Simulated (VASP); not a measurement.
# CdS (F-43m) in VASP: single point with r2SCAN+rVV10

Aim: the single point of CdS with r2SCAN+rVV10.

Program: VASP 6.6.1. These are calculated values, not measurements. Logs are shortened: lines on timing, memory, paths and dates and some standing lists are left out, and cuts for length are marked.

## 1. The cell of the first run

Symmetry: F-43m, No. 216, cubic system. Conventional cell: a = 5.852 Å, b = 5.852 Å, c = 5.852 Å, α = 90.00°, β = 90.00°, γ = 90.00°. Cd (site symmetry -43m) has 4 S at 2.53 Å within 3.3 Å. Within 3.3 Å of S (site symmetry -43m) lie 4 Cd at 2.53 Å.

## 2. Single point, r2SCAN+rVV10

Contents of POSCAR:

```
CdS
1.0
    0.0000000000      2.9259888230      2.9259888230
    2.9259888230      0.0000000000      2.9259888230
    2.9259888230      2.9259888230      0.0000000000
Cd S
1 1
Direct
    0.0000000000      0.0000000000      0.0000000000
    0.2500000000      0.2500000000      0.2500000000
```

Contents of INCAR.step1:

```
SYSTEM = CdS
PREC     = Accurate       ! precision mode
ENCUT    = 550            ! plane-wave cutoff, eV
ISMEAR   = 0              ! smearing method
SIGMA    = 0.02           ! smearing width, eV
LREAL    = .FALSE.        ! projectors in reciprocal space
LASPH    = .TRUE.         ! aspherical terms in the spheres
NELM     = 120            ! most SCF steps
NBANDS   = 16             ! bands
GGA      = PE             ! functional
ALGO     = Normal         ! electronic algorithm
EDIFF    = 1E-5           ! SCF threshold, eV
LWAVE    = .TRUE.         ! write WAVECAR
LCHARG   = .FALSE.        ! write CHGCAR
GGA_COMPAT= .FALSE.
```

Contents of INCAR.step2:

```
SYSTEM = CdS
PREC     = Accurate       ! precision mode
ENCUT    = 550            ! plane-wave cutoff, eV
EDIFF    = 1E-6           ! SCF threshold, eV
ISMEAR   = 0              ! smearing method
SIGMA    = 0.02           ! smearing width, eV
LREAL    = .FALSE.        ! projectors in reciprocal space
LASPH    = .TRUE.         ! aspherical terms in the spheres
NELM     = 120            ! most SCF steps
ALGO     = Normal         ! electronic algorithm
ISIF     = 2              ! what is computed and relaxed
LWAVE    = .FALSE.        ! write WAVECAR
LCHARG   = .FALSE.        ! write CHGCAR
METAGGA  = R2SCAN         ! meta-GGA
LMIXTAU  = .TRUE.       
LUSE_VDW = .TRUE.       
IVDW_NL  = 2            
BPARAM   = 11.95        
CPARAM   = 0.0093       
NBANDS   = 16             ! bands
ISTART   = 1            
GGA_COMPAT= .FALSE.
```

Contents of KPOINTS:

```
regular mesh
0
G
  8 8 8
  0 0 0
```

Potentials or basis: VASP PAW PBE potentials, release 64 (Cd, S).

Run with:

```sh
$ cat potpaw_PBE.64/Cd/POTCAR potpaw_PBE.64/S/POTCAR > POTCAR
$ cp INCAR.step1 INCAR
$ mpirun -np 1 vasp_std > vasp.out
$ cp INCAR.step2 INCAR
$ mpirun -np 1 vasp_std > vasp.out
```

OUTCAR:

```text
SYSTEM = CdS
   PREC = Accurate
   ENCUT = 550
   EDIFF = 1E-6
   ISMEAR = 0
   LREAL = .FALSE.
   LASPH = .TRUE.
   NELM = 120
   ISIF = 2
   METAGGA = R2SCAN
   IVDW_NL = 2
   BPARAM = 11.95
   ISTART = 1

 ion  position               nearest neighbor table
   1  0.000  0.000  0.000-   2 2.53   2 2.53   2 2.53   2 2.53
   2  0.250  0.250  0.250-   1 2.53   1 2.53   1 2.53   1 2.53

  LATTYP: Found a face centered cubic cell.
 ALAT       =     5.8519776460

  Lattice vectors:

 A1 = (   0.0000000000,   2.9259888230,   2.9259888230)
 A2 = (   2.9259888230,   0.0000000000,   2.9259888230)
 A3 = (   2.9259888230,   2.9259888230,   0.0000000000)

Analysis of symmetry for initial positions (statically):
=====================================================================
 Subroutine PRICEL returns:
 Original cell was already a primitive cell.

 Routine SETGRP: Setting up the symmetry group for a
 face centered cubic supercell.

 Subroutine GETGRP returns: Found 24 space group operations
 (whereof 24 operations were pure point group operations)
 out of a pool of 48 trial point group operations.

The static configuration has the point symmetry T_d .

Analysis of symmetry for dynamics (positions and initial velocities):
=====================================================================
 Subroutine PRICEL returns:
 Original cell was already a primitive cell.

 Routine SETGRP: Setting up the symmetry group for a
 face centered cubic supercell.

 Subroutine GETGRP returns: Found 24 space group operations
 (whereof 24 operations were pure point group operations)
 out of a pool of 48 trial point group operations.

The dynamic configuration has the point symmetry T_d .

 Subroutine INISYM returns: Found 24 space group operations
 (whereof 24 operations are pure point group operations),
 and found     1 'primitive' translations

----------------------------------------------------------------------------------------

                                     Primitive cell

  volume of cell :      50.1012

  direct lattice vectors                    reciprocal lattice vectors
     0.000000000  2.925988823  2.925988823    -0.170882403  0.170882403  0.170882403
     2.925988823  0.000000000  2.925988823     0.170882403 -0.170882403  0.170882403
     2.925988823  2.925988823  0.000000000     0.170882403  0.170882403 -0.170882403

  length of vectors
     4.137973077  4.137973077  4.137973077     0.295977003  0.295977003  0.295977003

  position of ions in fractional coordinates (direct lattice)
     0.000000000  0.000000000  0.000000000
     0.250000000  0.250000000  0.250000000

  ion indices of the primitive-cell ions
   primitive index   ion index
                 1           1
                 2           2

----------------------------------------------------------------------------------------

 KPOINTS: regular mesh

Automatic generation of k-mesh.
 Grid dimensions read from file:
 generate k-points for:    8    8    8

 Generating k-lattice:

  Cartesian coordinates                     Fractional coordinates (reciprocal lattice)
    -0.021360300  0.021360300  0.021360300     0.125000000  0.000000000  0.000000000
     0.021360300 -0.021360300  0.021360300     0.000000000  0.125000000  0.000000000
     0.021360300  0.021360300 -0.021360300     0.000000000  0.000000000  0.125000000

  Length of vectors
     0.036997125  0.036997125  0.036997125

  Shift w.r.t. Gamma in fractional coordinates (k-lattice)
     0.000000000  0.000000000  0.000000000

 Subroutine IBZKPT returns following result:
 ===========================================

 Found     29 irreducible k-points:

 Following reciprocal coordinates:
            Coordinates               Weight
  0.000000  0.000000  0.000000      1.000000
  0.125000  0.000000  0.000000      8.000000
  0.250000  0.000000  0.000000      8.000000
  0.375000  0.000000  0.000000      8.000000
  0.500000  0.000000  0.000000      4.000000
  0.125000  0.125000  0.000000      6.000000
[... 16 lines left out ...]
  0.500000  0.250000  0.125000     48.000000
 -0.375000  0.250000  0.125000     24.000000
 [... further k-points ...]
   k-points           NKPTS =     29   k-points in BZ     NKDIM =     29   number of bands    NBANDS=     16
   number of dos      NEDOS =    301   number of ions     NIONS =      2
   total plane-waves  NPLWV =  32768
   dimension x,y,z NGX =    32 NGY =   32 NGZ =   32
   dimension x,y,z NGXF=    64 NGYF=   64 NGZF=   64
   ions per type =               1   1
   NGX,Y,Z   is equivalent  to a cutoff of  12.86, 12.86, 12.86 a.u.
   NGXF,Y,Z  is equivalent  to a cutoff of  25.71, 25.71, 25.71 a.u.
 SYSTEM =  CdS
   PREC   = accura    normal or accurate (medium, high low for compatibility)
   ISTART =      1    job   : 0-new  1-cont  2-samecut
   ICHARG =      0    charge: 1-file 2-atom 10-const
   ISPIN  =      1    spin polarized calculation?
   LNONCOLLINEAR =      F non collinear calculations
   LSORBIT =      F    spin-orbit coupling
   LASPH  =      T    aspherical Exc in radial PAW
   ENCUT  =  550.0 eV  40.42 Ry    6.36 a.u.   7.91  7.91  7.91*2*pi/ulx,y,z
   NELM   =    120;   NELMIN=  2; NELMDL=  0     # of ELM steps
   EDIFF  = 0.1E-05   stopping-criterion for ELM
   LREAL  =      F    real-space projection
   EDIFFG = 0.1E-04   stopping-criterion for IOM
   NSW    =      0    number of steps for IOM
   IBRION =     -1    ionic relax: 0-MD 1-quasi-New 2-CG
   NFREE  =      0    steps in history (QN), initial steepest desc. (CG)
   ISIF   =      2    stress and relaxation
   ISYM   =      2    0-nonsym 1-usesym 2-fastsym
   POTIM  = 0.5000    time-step for ionic-motion
   TEBEG  =    0.0;   TEEND  =   0.0 temperature during run
   PSTRESS=    0.0 pullay stress
   NELECT =      18.0000    total number of electrons
   NUPDOWN=      -1.0000    fix difference up-down
   EMIN   =  10.00;   EMAX   =-10.00  energy-range for DOS
   EFERMI =   0.00;   METHOD = LEGACY
   ISMEAR =     0;   SIGMA  =   0.02  broadening in eV -4-tet -1-fermi 0-gaus
   EFERMI_NEDOS =   21; number of points for ismear=-14 and -15
   IALGO  =     38    algorithm
   IMIX   =      4    mixing-type and parameters
     AMIX     =   0.40;   BMIX     =  1.00
     AMIX_MAG =   1.60;   BMIX_MAG =  1.00
  volume/ion in A,a.u.               =      25.05       169.05
  Fermi-wavevector in a.u.,A,eV,Ry     =   1.163812  2.199287 18.428540  1.354459
  Thomas-Fermi vector in A             =   2.300358
   LORBIT       =      0    0 simple, 1 ext, 2 COOP (PROOUT), +10 PAW based schemes
   METAGGA = R2SCAN    functional components
   LHFCALC =     F    Hartree Fock is set to
   AEXX    =    0.0000 exact exchange contribution
   IVDW_NL    =     2    kernel type
   BPARAM     =11.9500
   IVDW    =     0    specifies the selected vdW correction
   LEPSILON=     F    determine dielectric tensor
   LRPA    =     F    only Hartree local field effects (RPA)
 non-spin polarized calculation
 Gauss-broadening in eV      SIGMA  =   0.02
  energy-cutoff  :      550.00
  volume of cell :       50.10
 maximum number of plane-waves:      1480
   NGX = 15   NGY = 15   NGZ = 15

 number of electron      18.0000005 magnetization

 Free energy of the ion-electron system (eV)
  ---------------------------------------------------
  ext. energy  EPLUGINS =         0.00000000
  ---------------------------------------------------
  free energy    TOTEN  =       -29.11817914 eV

  energy without entropy =      -29.11817914  energy(sigma->0) =      -29.11817914

 E-fermi :   1.1063     XC(G=0):  -9.7616

 val. band max:        0.9537380185   @ k =   0.0000   0.0000   0.0000
 cond. band min:       2.4654144637   @ k =   0.0000   0.0000   0.0000
 fundamental gap:      1.5116764452
 Fermi energy:         1.1062979906

 k-point     1 :       0.0000    0.0000    0.0000
  band No.  band energies     occupation
      1     -11.8698      2.00000
      2      -6.9664      2.00000
      3      -6.9664      2.00000
      4      -6.9664      2.00000
      5      -6.4641      2.00000
      6      -6.4641      2.00000
[... 8 lines left out ...]
     15      12.9317      0.00000
     16      12.9317      0.00000

 k-point     2 :       0.1250    0.0000    0.0000
  band No.  band energies     occupation
      1     -11.8079      2.00000
      2      -6.9433      2.00000
      3      -6.9433      2.00000
      4      -6.9094      2.00000
      5      -6.4650      2.00000
      6      -6.4650      2.00000
[... 8 lines left out ...]
     15      12.2780      0.00000
     16      13.3217      0.00000

 k-point     3 :       0.2500    0.0000    0.0000
  band No.  band energies     occupation
      1     -11.6576      2.00000
      2      -6.8927      2.00000
      3      -6.8927      2.00000
      4      -6.7086      2.00000
      5      -6.4596      2.00000
      6      -6.4596      2.00000
[... 8 lines left out ...]
     15      12.0423      0.00000
     16      12.5650      0.00000

 k-point     4 :       0.3750    0.0000    0.0000
  band No.  band energies     occupation
      1     -11.5071      2.00000
      2      -6.8529      2.00000
      3      -6.8529      2.00000
      4      -6.4400      2.00000
      5      -6.4400      2.00000
      6      -6.3465      2.00000
[... 8 lines left out ...]
     15      12.9773      0.00000
     16      12.9773      0.00000
[... 324 lines left out ...]
 k-point    22 :       0.3750    0.2500    0.1250
  band No.  band energies     occupation
      1     -11.5472      2.00000
      2      -6.8385      2.00000
      3      -6.8109      2.00000
      4      -6.6371      2.00000
      5      -6.4570      2.00000
      6      -6.4047      2.00000
[... 8 lines left out ...]
     15      13.5159      0.00000
     16      15.2174      0.00000

 k-point    23 :       0.5000    0.2500    0.1250
  band No.  band energies     occupation
      1     -11.4288      2.00000
      2      -6.7994      2.00000
      3      -6.7744      2.00000
      4      -6.5309      2.00000
      5      -6.4304      2.00000
      6      -6.1765      2.00000
[... 8 lines left out ...]
     15      14.3603      0.00000
     16      14.6291      0.00000

 k-point    24 :      -0.3750    0.2500    0.1250
  band No.  band energies     occupation
      1     -11.3804      2.00000
      2      -6.7931      2.00000
      3      -6.7571      2.00000
      4      -6.4902      2.00000
      5      -6.4375      2.00000
      6      -5.9755      2.00000
[... 8 lines left out ...]
     15      13.7463      0.00000
     16      14.7363      0.00000

 [... further k-points ...]
[... 5 lines left out ...]
  --------------------------------------------------------------------------------------
  -------------------------------------------------------------------------------------
  Total        0.1037615      0.1037615      0.1037615      0.0000000      0.0000000      0.0000000
  in kB        3.3181729      3.3181729      3.3181729      0.0000000      0.0000000      0.0000000
  external PRESSURE =       3.3181729 kB  Pullay stress =       0.0000000 kB

 VOLUME and BASIS-vectors are now :
 -----------------------------------------------------------------------------
  energy-cutoff  :      550.00
  volume of cell :       50.10
      direct lattice vectors                 reciprocal lattice vectors
     0.000000000  2.925988823  2.925988823    -0.170882403  0.170882403  0.170882403
     2.925988823  0.000000000  2.925988823     0.170882403 -0.170882403  0.170882403
     2.925988823  2.925988823  0.000000000     0.170882403  0.170882403 -0.170882403

 POSITION                                       TOTAL-FORCE (eV/Angst)
 -----------------------------------------------------------------------------------
      0.00000      0.00000      0.00000        -0.000000     -0.000000     -0.000000
      1.46299      1.46299      1.46299         0.000000      0.000000      0.000000
 -----------------------------------------------------------------------------------
    total drift:                                0.000000      0.000000      0.000000

  FREE ENERGIE OF THE ION-ELECTRON SYSTEM (eV)
  ---------------------------------------------------
  free  energy   TOTEN  =       -29.1181791439 eV

  energy  without entropy=      -29.1181791439  energy(sigma->0) =      -29.11817914
```

It took 2.1 min on 1 thread of Intel Xeon 8481C, shared host; peak memory 0.33 GiB.

Results:

| Property | Result |
| --- | --- |
| Free energy | -29.1182 eV |
| Pressure | 0.3 GPa |
| Band gap on the k mesh | 1.51 eV |

Levels at points of the mesh, in eV from the valence-band top:
```csv
k point,band 5,band 6,band 7,band 8,band 9,band 10,band 11,band 12,band 13,band 14
"(0.00, 0.00, 0.00)",-7.42,-7.42,0.00,0.00,0.00,1.51,7.05,7.05,7.05,11.80
"(0.50, 0.00, 0.00)",-7.38,-7.04,-4.43,-0.76,-0.76,3.42,7.44,7.44,7.78,11.44
"(0.50, 0.50, 0.00)",-7.33,-6.98,-3.95,-1.90,-1.90,3.78,4.71,9.67,11.45,11.45
```

Caveat: the PAW data sets were made with another functional, which shifts forces and pressure a little.
